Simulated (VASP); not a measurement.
# MoW7 (a cell with a defect) in VASP: density of states with PBE

Aim: the density of states of MoW7 (a cell with a defect) with PBE.

All numbers are computed with VASP 6.6.1; they aren't measurements. Logs are shortened: lines on timing, memory, paths and dates and some standing lists are left out, and cuts for length are marked.

## 1. The cell of the first run

The cell holds a defect, 8 atoms: a = 5.266 Å, b = 4.504 Å, c = 5.479 Å, α = 89.10°, β = 107.55°, γ = 90.80°.

## 2. Density of states, PBE

POSCAR reads:

```
MoW7
1.0
   -3.0447910000      3.0837440000      2.9916580000
    3.2135130000      0.0040100000      3.1563700000
    3.1404400000      3.2670230000     -3.0792870000
W Mo
7 1
Direct
    0.9758320000      0.9504160000      0.9725970000
    0.4419660000      0.0035740000      0.9834810000
    0.5037290000      0.0020470000      0.4856660000
    0.2798530000      0.4413170000      0.2342400000
    0.9926280000      0.9983070000      0.4984290000
    0.7552030000      0.4485700000      0.7623880000
    0.2356750000      0.4568810000      0.6864220000
    0.7655740000      0.4954910000      0.2728120000
```

INCAR.step1 reads:

```
SYSTEM = MoW7
ALGO = Normal
EDIFF = 1E-6
ENCUT = 400
GGA = PE
GGA_COMPAT = .False.
ISIF = 2
ISMEAR = -1
LASPH = .True.
LCHARG = .True.
LMAXMIX = 4
LORBIT = 11
LREAL = .False.
LWAVE = .False.
NBANDS = 66
NEDOS = 2001
NELM = 120
PREC = Accurate
SIGMA = 0.1
```

KPOINTS.step1 reads:

```
Automatic mesh
0
Gamma
  4 4 4
  0 0.5 0
```

INCAR.step2 reads:

```
SYSTEM = MoW7
ALGO = Normal
EDIFF = 1E-6
ENCUT = 400
GGA = PE
GGA_COMPAT = .False.
ICHARG = 11
ISIF = 2
ISMEAR = -5
LASPH = .True.
LCHARG = .False.
LMAXMIX = 4
LORBIT = 11
LREAL = .False.
LWAVE = .False.
NBANDS = 66
NEDOS = 1001
NELM = 120
PREC = Accurate
SIGMA = 0.1
```

KPOINTS.step2 reads:

```
k-points
0
Gamma
  6 6 6
  0 0 0
```

Potentials or basis: VASP PAW PBE potentials, release 64 (W_sv, Mo_sv).

On the command line:

```bash
> cat potpaw_PBE.64/W_sv/POTCAR potpaw_PBE.64/Mo_sv/POTCAR > POTCAR
> cp INCAR.step1 INCAR
> cp KPOINTS.step1 KPOINTS
> mpirun -np 1 vasp_std > vasp.out
> cp INCAR.step2 INCAR
> cp KPOINTS.step2 KPOINTS
> mpirun -np 1 vasp_std > vasp.out
```

OUTCAR:

```text
SYSTEM = MoW7
   EDIFF = 1E-6
   ENCUT = 400
   GGA = PE
   ICHARG = 11
   ISIF = 2
   ISMEAR = -5
   LASPH = .True.
   LORBIT = 11
   LREAL = .False.
   NELM = 120
   PREC = Accurate

 ion  position               nearest neighbor table
   1  0.976  0.950  0.973-   2 2.45   6 2.63   5 2.63   6 2.64   2 2.84   4 2.85   5 2.87   4 2.91
                             8 3.01   3 3.06   7 3.26   7 3.28   3 3.31   8 3.36
   2  0.442  0.004  0.983-   1 2.45   7 2.62   3 2.67   4 2.71   3 2.84   1 2.84   8 2.95   5 2.98
                             7 2.98   8 3.00   6 3.04   4 3.09   5 3.38   6 3.44
   3  0.504  0.002  0.486-   4 2.49   5 2.55   6 2.63   2 2.67   5 2.71   2 2.84   7 2.91   4 2.95
                             8 3.00   6 3.01   1 3.06   8 3.10   7 3.16   1 3.31
   4  0.280  0.441  0.234-   3 2.49   8 2.51   7 2.56   2 2.71   8 2.79   1 2.85   1 2.91   7 2.94
                             3 2.95   5 3.08   2 3.09   6 3.16   6 3.21
   5  0.993  0.998  0.498-   7 2.48   3 2.55   1 2.63   8 2.66   8 2.68   3 2.71   7 2.80   1 2.87
                             2 2.98   6 3.00   4 3.08   6 3.27   2 3.38
   6  0.755  0.449  0.762-   1 2.63   3 2.63   7 2.64   1 2.64   7 2.68   8 2.70   8 2.79   5 3.00
                             3 3.01   2 3.04   4 3.16   4 3.21   5 3.27   2 3.44
   7  0.236  0.457  0.686-   5 2.48   4 2.56   2 2.62   6 2.64   6 2.68   5 2.80   8 2.81   3 2.91
                             4 2.94   2 2.98   3 3.16   1 3.26   1 3.28
   8  0.766  0.495  0.273-   4 2.51   5 2.66   5 2.68   6 2.70   6 2.79   4 2.79   7 2.81   2 2.95
                             3 3.00   2 3.00   1 3.01   3 3.10   1 3.36

  LATTYP: Found a triclinic cell.
 ALAT       =     5.4788512577
 B/A-ratio  =     1.1593838578
 C/A-ratio  =     0.8221377570
 COS(alpha) =     0.0019658182
 COS(beta)  =     0.0156238065
 COS(gamma) =     0.6125571857

  Lattice vectors:

 A1 = (   3.1404400000,   3.2670230000,  -3.0792870000)
 A2 = (   0.0956490000,   6.3507670000,  -0.0876290000)
 A3 = (   3.2135130000,   0.0040100000,   3.1563700000)

Analysis of symmetry for initial positions (statically):
=====================================================================
 Subroutine PRICEL returns:
 Original cell was already a primitive cell.

 Routine SETGRP: Setting up the symmetry group for a
 triclinic supercell.

 Subroutine GETGRP returns: Found  1 space group operations
 (whereof  1 operations were pure point group operations)
 out of a pool of  2 trial point group operations.

The static configuration has the point symmetry C_1 .

Analysis of symmetry for dynamics (positions and initial velocities):
=====================================================================
 Subroutine PRICEL returns:
[... 145 lines left out ...]
  Fermi-wavevector in a.u.,A,eV,Ry     =   1.582965  2.991370 34.093180  2.505778
  Thomas-Fermi vector in A             =   2.682808
   LORBIT       =     11    0 simple, 1 ext, 2 COOP (PROOUT), +10 PAW based schemes
   GGA     = PE    functional components
   LHFCALC =     F    Hartree Fock is set to
   AEXX    =    0.0000 exact exchange contribution
   IVDW    =     0    specifies the selected vdW correction
   LEPSILON=     F    determine dielectric tensor
   LRPA    =     F    only Hartree local field effects (RPA)
 non-spin polarized calculation
 Fermi weights with tetrahedron method with Bloechl corrections
  energy-cutoff  :      400.00
  volume of cell :      123.89
 maximum number of plane-waves:      2271
 NGX is ok and might be reduce to    36

 number of electron     112.0000006 magnetization

 Free energy of the ion-electron system (eV)
  ---------------------------------------------------
  ext. energy  EPLUGINS =         0.00000000
  ---------------------------------------------------
  free energy    TOTEN  =       -97.96285963 eV

  energy without entropy =      -97.96285963  energy(sigma->0) =      -97.96285963

 E-fermi :  11.7488     XC(G=0): -13.6865

 val. band max:       11.8159229263   @ k =   0.1667  -0.0000   0.3333
 cond. band min:      11.6651901693   @ k =   0.3333  -0.1667   0.3333
 fundamental gap:     -0.1507327570
 Fermi energy:        11.7487661129

 k-point     1 :       0.0000    0.0000    0.0000
  band No.  band energies     occupation
      1     -62.1887      2.00000
      2     -62.0752      2.00000
      3     -62.0547      2.00000
      4     -62.0450      2.00000
      5     -61.9802      2.00000
      6     -61.9621      2.00000
[... 1645 lines left out ...]
     65      14.4223      0.00000
     66      14.5774      0.00000

 [... further k-points ...]

------------------------ aborting loop because EDIFF is reached ----------------------------------------

  FORCE on cell =-STRESS in cart. coord.  units (eV):
  Direction    XX          YY          ZZ          XY          YZ          ZX
  --------------------------------------------------------------------------------------
  -------------------------------------------------------------------------------------
  Total       20.1281941     18.4086658     18.3690566     -3.9343802      4.3151491     -3.9935150
  in kB      260.3075539    238.0697807    237.5575352    -50.8813095     55.8055973    -51.6460706
  external PRESSURE =     245.3116233 kB  Pullay stress =       0.0000000 kB

 VOLUME and BASIS-vectors are now :
 -----------------------------------------------------------------------------
  energy-cutoff  :      400.00
  volume of cell :      123.89
      direct lattice vectors                 reciprocal lattice vectors
    -3.044791000  3.083744000  2.991658000    -0.083335723  0.159884312  0.084641310
     3.213513000  0.004010000  3.156370000     0.155540293 -0.000156086  0.158463638
     3.140440000  3.267023000 -3.079287000     0.078469701  0.155174401 -0.080087460

 POSITION                                       TOTAL-FORCE (eV/Angst)
 -----------------------------------------------------------------------------------
      3.13735      6.19052      2.92431         1.760082      0.857556     -1.127289
      1.75435      4.57598     -1.69493        -4.852876      2.391976      0.505701
     -0.00197      3.14006      0.01794        -1.732448      0.005859     -3.503455
      1.30170      1.63003      1.50889         3.276103     -2.051773      1.603891
      1.75101      4.69339      4.58582        -3.171820     -1.357517     -0.728692
      1.53628      4.82139      1.32755         1.834454     -1.149154      1.469183
      2.90628      2.97115      0.03345         4.264423      3.353125      0.661403
      0.11800      3.25410      3.01422        -1.377918     -2.050071      1.119259
 -----------------------------------------------------------------------------------
    total drift:                               -0.002530     -0.001010      0.002954

  FREE ENERGIE OF THE ION-ELECTRON SYSTEM (eV)
  ---------------------------------------------------
  free  energy   TOTEN  =       -97.9628596255 eV

  energy  without entropy=      -97.9628596255  energy(sigma->0) =      -97.96285963

 total charge

# of ion       s       p       d       tot
------------------------------------------
    1        2.429   6.332   3.473  12.234
    2        2.425   6.338   3.433  12.196
    3        2.424   6.356   3.480  12.260
    4        2.434   6.348   3.458  12.240
    5        2.441   6.350   3.509  12.300
    6        2.425   6.329   3.445  12.199
    7        2.437   6.351   3.513  12.301
    8        2.379   6.231   4.028  12.638
--------------------------------------------------
tot         19.393  50.635  28.339  98.367
```

OUTCAR.step1:

```text
SYSTEM = MoW7
   EDIFF = 1E-6
   ENCUT = 400
   GGA = PE
   ISIF = 2
   ISMEAR = -1
   LASPH = .True.
   LORBIT = 11
   LREAL = .False.
   NELM = 120
   PREC = Accurate

[... 1917 lines left out ...]
  free  energy   TOTEN  =       -97.9997318606 eV

  energy  without entropy=      -97.8325232340  energy(sigma->0) =      -97.91612755

 total charge

# of ion       s       p       d       tot
------------------------------------------
    1        2.429   6.332   3.476  12.236
    2        2.425   6.337   3.430  12.192
    3        2.424   6.355   3.482  12.261
    4        2.434   6.346   3.458  12.239
    5        2.441   6.350   3.510  12.301
    6        2.425   6.327   3.454  12.205
    7        2.436   6.350   3.517  12.304
    8        2.379   6.230   4.028  12.637
--------------------------------------------------
tot         19.392  50.628  28.355  98.375
```

OSZICAR.step1:

```text
N       E                     dE             d eps       ncg     rms          rms(c)
DAV:   1     0.148352907924E+04    0.14835E+04   -0.55086E+04  4224   0.169E+03
DAV:   2     0.399744103839E+01   -0.14795E+04   -0.14405E+04  4332   0.596E+02
DAV:   3    -0.982983497441E+02   -0.10230E+03   -0.96562E+02  4956   0.147E+02
DAV:   4    -0.102310182697E+03   -0.40118E+01   -0.38557E+01  5016   0.251E+01
DAV:   5    -0.102431866748E+03   -0.12168E+00   -0.12093E+00  5088   0.401E+00    0.619E+01
DAV:   6    -0.989564493806E+02    0.34754E+01   -0.57095E+00  4936   0.143E+01    0.260E+01
DAV:   7    -0.982722208664E+02    0.68423E+00   -0.43490E+00  5368   0.129E+01    0.348E+00
DAV:   8    -0.980234427354E+02    0.24878E+00   -0.14054E+00  5454   0.665E+00    0.147E+00
DAV:   9    -0.980101252683E+02    0.13317E-01   -0.14700E-01  5824   0.202E+00    0.865E-01
DAV:  10    -0.980000105125E+02    0.10115E-01   -0.35999E-02  5512   0.163E+00    0.288E-01
DAV:  11    -0.979997556360E+02    0.25488E-03   -0.40818E-03  5360   0.461E-01    0.976E-02
DAV:  12    -0.979997596724E+02   -0.40365E-05   -0.57794E-04  5416   0.204E-01    0.678E-02
DAV:  13    -0.979997352059E+02    0.24467E-04   -0.13137E-04  5400   0.100E-01    0.386E-02
DAV:  14    -0.979997323269E+02    0.28789E-05   -0.28084E-05  4944   0.388E-02    0.153E-02
DAV:  15    -0.979997318606E+02    0.46631E-06   -0.45973E-06  3864   0.185E-02
   1 F= -.97999732E+02 E0= -.97916128E+02  d E =-.167209E+00
```

It took 6.2 min on 1 thread of Intel Xeon Platinum 8488C (Sapphire Rapids), shared host; peak memory 0.51 GiB.

What came out:

| Item | Value |
| --- | --- |
| Valence electrons inside the program's atomic spheres | W 12.23, 12.20, 12.26, 12.24, 12.30; Mo 12.64 |

Caveat: spin-orbit coupling is left out, which moves the levels of the heavy elements; tetrahedron occupations give inexact forces and stress in metals.
